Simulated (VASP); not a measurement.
Input of a VASP 6.6.1 run:

INCAR

```
PREC     = Accurate       # precision mode
ENCUT    = 520            # plane-wave cutoff, eV
EDIFF    = 1E-6           # SCF threshold, eV
ISMEAR   = -1             # smearing method
SIGMA    = 0.1            # smearing width, eV
LREAL    = Auto         
LASPH    = True           # aspherical terms in the spheres
NELM     = 80             # most SCF steps
ALGO     = Normal         # electronic algorithm
ISIF     = 2              # what is computed and relaxed
LWAVE    = False          # write WAVECAR
LCHARG   = False          # write CHGCAR
GGA      = PE             # functional
NBANDS   = 70             # bands
```

File KPOINTS:

```
regular mesh
0
Gamma
  2 2 2
```

POSCAR

```
Al32H
1.0
    8.1000000000      0.0000000000      0.0000000000
    0.0000000000      8.1000000000      0.0000000000
    0.0000000000      0.0000000000      8.1000000000
Al H
32 1
Direct
    0.5008496005     -0.0006327972      0.0008910238
    0.7492007857      0.2513919267      0.0007799618
    0.7490878813     -0.0006291224      0.2491292791
    0.0025621693      0.0027909298     -0.0004030010
    0.2474121164      0.2476272529     -0.0003050455
    0.4908084907      0.4911026371     -0.0091605221
    0.7592052029      0.7594939551     -0.0092255729
    0.2473875948      0.0028006211      0.2504318800
    0.5007371511      0.2514041239      0.2492435761
    0.7591463614      0.4910966379      0.2591772570
    0.4995548130      0.0028023922      0.5026006054
    0.7502861761      0.2476267692      0.5025748558
    0.7503898364      0.0027892760      0.7474260847
   -0.0010067107      0.5011259930      0.0008360349
    0.2510058248      0.7494756005      0.0008277028
    0.0025505743      0.2476239257      0.2503103695
    0.2509369359      0.5011383783      0.2491736469
    0.4907117435      0.7595261936      0.2592677361
   -0.0008438790     -0.0004948482      0.4992005063
    0.2508098950      0.2511539437      0.4991702668
    0.5008030654      0.5011344557      0.4990330150
    0.7491551020      0.7494776372      0.4989678836
    0.2507770559     -0.0004921048      0.7508216353
    0.4996706370      0.2476242820      0.7474365141
    0.7491407660      0.5011299081      0.7509766463
   -0.0010841808      0.7494875605      0.2492065340
    0.0025342855      0.4998824641      0.5025611151
    0.2473575457      0.7506137158      0.5026290356
   -0.0008774080      0.2511575888      0.7508577111
    0.2474274279      0.4998767076      0.7474544460
    0.5007761837      0.7494855735      0.7510578865
    0.0025933329      0.7505956797      0.7473934544
    0.6249574233      0.6255021430      0.1249969775
```

Potentials or basis: VASP PAW PBE potentials, release 64 (Al, H).

The run is started by

```sh
$ cat potpaw_PBE.64/Al/POTCAR potpaw_PBE.64/H/POTCAR > POTCAR
$ mpirun -np 1 vasp_std > vasp.out
```

Q: What does it give for the largest force?

A: 0.009 eV/Å.

Q: What does it give for the pressure?

A: 0.3 GPa.

Forces in eV/Å, atoms in the order of the input:
```
Al   0.003 -0.007  0.003
Al  -0.005  0.004  0.005
Al  -0.003 -0.007 -0.003
Al   0.004  0.006  0.001
Al  -0.004 -0.003  0.000
Al  -0.006 -0.005 -0.005
Al   0.004  0.003 -0.004
Al  -0.005  0.006 -0.002
Al   0.005  0.004 -0.005
Al   0.005 -0.005  0.005
Al   0.002  0.006  0.005
Al   0.001 -0.003  0.004
Al  -0.001  0.006 -0.005
Al  -0.005  0.005  0.004
Al   0.005 -0.003  0.005
Al   0.004 -0.003  0.001
Al   0.005  0.004 -0.004
Al  -0.004  0.002  0.004
Al  -0.005 -0.005 -0.005
Al   0.004  0.003 -0.004
Al   0.003  0.005 -0.006
Al  -0.005 -0.003 -0.005
Al   0.005 -0.005  0.005
Al   0.000 -0.003 -0.004
Al  -0.004  0.005  0.006
Al  -0.006 -0.003 -0.006
Al   0.004 -0.001  0.004
Al  -0.004 -0.001  0.004
Al  -0.004  0.003  0.003
Al  -0.004  0.000 -0.004
Al   0.005 -0.003  0.005
Al   0.004 -0.001 -0.004
H    0.000 -0.002  0.001
```

Caveat: the k points lie up to 0.39 Å⁻¹ apart.

Cost: the PBE single point behind this (33 atoms in its input) took 3.4 min of wall time on one MPI rank of Intel Xeon 6975P-C (Granite Rapids). The host was shared, so the time is rough.
